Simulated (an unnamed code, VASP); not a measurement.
**One calculation of Pb, two programs**

File INCAR:

```
PREC     = Accurate       # precision mode
ENCUT    = 520            # plane-wave cutoff, eV
EDIFF    = 1E-6           # SCF threshold, eV
ISMEAR   = -1             # smearing method
SIGMA    = 0.3            # smearing width, eV
LREAL    = F              # projectors in reciprocal space
LASPH    = T              # aspherical terms in the spheres
NELM     = 80             # most SCF steps
ALGO     = Normal         # electronic algorithm
ISIF     = 2              # what is computed and relaxed
LWAVE    = F              # write WAVECAR
LCHARG   = F              # write CHGCAR
GGA      = CA             # functional
NBANDS   = 13             # bands
```

Contents of KPOINTS:

```
regular mesh
0
Gamma
  11 11 11
```

The input POSCAR:

```
Pb
1.0
    0.0000000000      2.4375492138      2.4375492138
    2.4375492138      0.0000000000      2.4375492138
    2.4375492138      2.4375492138      0.0000000000
Pb
1
Direct
    0.0000000000      0.0000000000      0.0000000000
```

Input for the unnamed code:

```yaml
crystal:
  lattice:
    - [0.0, 2.4375492138, 2.4375492138]
    - [2.4375492138, 0.0, 2.4375492138]
    - [2.4375492138, 2.4375492138, 0.0]
  atoms:
    - { symbol: Pb, position: [0.0, 0.0, 0.0] }
hamiltonian:
  xc: lda
  pseudopotentials:
    kind: paw
    paw:
      Pb: "pseudopotentials/Pb.paw"
basis:
  ecutwfc: 420
  fft_grid_basis: typed
kpoints:
  mp_grid: { grid: [11, 11, 11], shift: [0, 0, 0] }
magnetization:
  spin_polarized: false
scf:
  occupations: { method: fermi_dirac, width: 0.3 }
  lower_state_search: "off"
output:
  stress: true
```

Alike in both runs: task single point; functional LDA; k mesh 11 × 11 × 11; occupations fermi-dirac, width 0.3 eV; no spin polarisation.

```csv
,VASP,unnamed code
version,VASP 6.6.1,unnamed code
potentials or method,"VASP PAW LDA potentials, release 64 (Pb_d), cutoff 520 eV","plane waves (420 eV) with PAW, scalar-relativistic"
valence electrons in the cell,14,14
```

|  | VASP | unnamed code | unnamed code less VASP |
| --- | --- | --- | --- |
| pressure (GPa) | 0.5 | 0.4 | -0.04 |

LDA's correlation is that of Perdew and Zunger in VASP and of Perdew and Wang (1992) in the unnamed code.

Spin-orbit coupling is off throughout.

How long it took:

- unnamed code: 1.1 s of wall time on 2 threads of an Arm Neoverse N1, started by `dft run input.yaml --threads 2 --pin off --max-ram 5120MiB --backend cpu --events-out ev --progress --plain --runs-dir out`.

Each run was timed once on a shared host, so it is rough. A run may also have computed things that aren't shown. The unnamed code was a development build.
